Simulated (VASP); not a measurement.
Runs of VASP 6.6.1 on Al. The structure is that of space group P6_3/mmc (No. 194), or close to it. The cells are those of the table. This isn't the form of Al at room conditions, which is fcc.

```tsv
cell	gap on the mesh (eV)	pressure (GPa)
a = 2.814, b = 2.814, c = 9.616 Å, angles 90.0, 90.0, 120.0°, 4 atoms	none	-2.9
a = 2.890, b = 2.890, c = 9.116 Å, angles 90.0, 90.0, 120.0°, 4 atoms	none	-3.0
a = 2.795, b = 2.795, c = 9.746 Å, angles 90.0, 90.0, 120.0°, 4 atoms	none	(b)
a = 2.794, b = 2.794, c = 9.940 Å, angles 90.0, 90.0, 120.0°, 4 atoms	none	-3.6
a = 2.871, b = 2.871, c = 9.238 Å, angles 90.0, 90.0, 120.0°, 4 atoms	none	-3.1
a = 2.832, b = 2.832, c = 9.678 Å, angles 90.0, 90.0, 120.0°, 4 atoms	none	-4.2
a = 2.909, b = 2.909, c = 8.995 Å, angles 90.0, 90.0, 120.0°, 4 atoms	none	(a)
a = 2.832, b = 2.832, c = 9.489 Å, angles 90.0, 90.0, 120.0°, 4 atoms	none	-3.0
a = 2.851, b = 2.851, c = 9.363 Å, angles 90.0, 90.0, 120.0°, 4 atoms	none	-3.1
```

Alike in all rows: task single point; level PBE+D3(BJ); potentials or basis VASP PAW PBE potentials, release 64 (Al); no spin polarisation; k mesh 18 × 18 × 6; cutoff (eV) 520; smearing gaussian 0.15 eV.

Estimate the missing entries.

(a) -2.8; (b) -2.6.

Caveats: the cell stands under tension (at least some runs).

A gap of «none» marks levels without a gap at the run's occupations.

Time and hardware: 9 timed runs behind this (PBE+D3(BJ) single point; inputs of 4 atoms) needed 33 to 52 s of wall time each (median 41 s), on one MPI rank of Intel Xeon 6975P-C (Granite Rapids). Launch command: `mpirun -np 1 vasp_std > vasp.out`. The hosts were shared with other jobs.
